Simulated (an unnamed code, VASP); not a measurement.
## Two plane-wave programs on BeTe

```xyz
2
Lattice="0.0000 2.7774 2.7774 2.7774 0.0000 2.7774 2.7774 2.7774 0.0000" Properties=species:S:1:pos:R:3 pbc="T T T"
Be    0.0000    0.0000    0.0000
Te    1.3887    1.3887    1.3887
```

Alike in both runs: functional LDA; k mesh 8 × 8 × 8; occupations gaussian, width 0.02 eV; no spin polarisation.

The unnamed code relaxed the structure, and its values are those at the end. VASP's run is a single point on that final structure, the one shown.

|  | VASP | unnamed code |
| --- | --- | --- |
| version | VASP 6.6.1 | unnamed code |
| potentials or method | VASP PAW LDA potentials, release 64 (Be, Te) | scalar-relativistic, plane waves, PAW |
| plane-wave cutoff (eV) | 600 | 420 |
| valence electrons in the cell | 8 | 18 |

```tsv
	VASP	unnamed code	unnamed code less VASP
gap on the k mesh at the Fermi level (eV)	1.77	1.79	+0.020
least direct gap on the mesh (eV)	3.55	3.59	+0.037
pressure (GPa)	0.3	0.0	-0.28
```

LDA's correlation is that of Perdew and Zunger in VASP and of Perdew and Wang (1992) in the unnamed code. VASP's potentials hold 8 valence electrons a cell and the unnamed code's 18, so a difference there can come from the potentials and not from the codes.

Neither program's run includes spin-orbit coupling.

Run times:

|  | unnamed code | VASP |
| --- | --- | --- |
| wall time | 4.3 s | not given |
| run on | 4 threads | 1 core |
| processor | Intel Xeon Platinum 8259CL (Skylake/Cascade Lake) | Intel Xeon 8259CL |
| launch command | `dft run input.yaml --threads 4 --pin off --max-ram 8192MiB --backend cpu --events-out ev --progress --plain --runs-dir out` | `mpirun -np 1 vasp_std > vasp.out` |

Each time is that of a single run on a host shared with other jobs, which can slow it. The unnamed code's time covers its whole relaxation, of 5 steps. The unnamed code was a development build. These times show the scale of the cost.
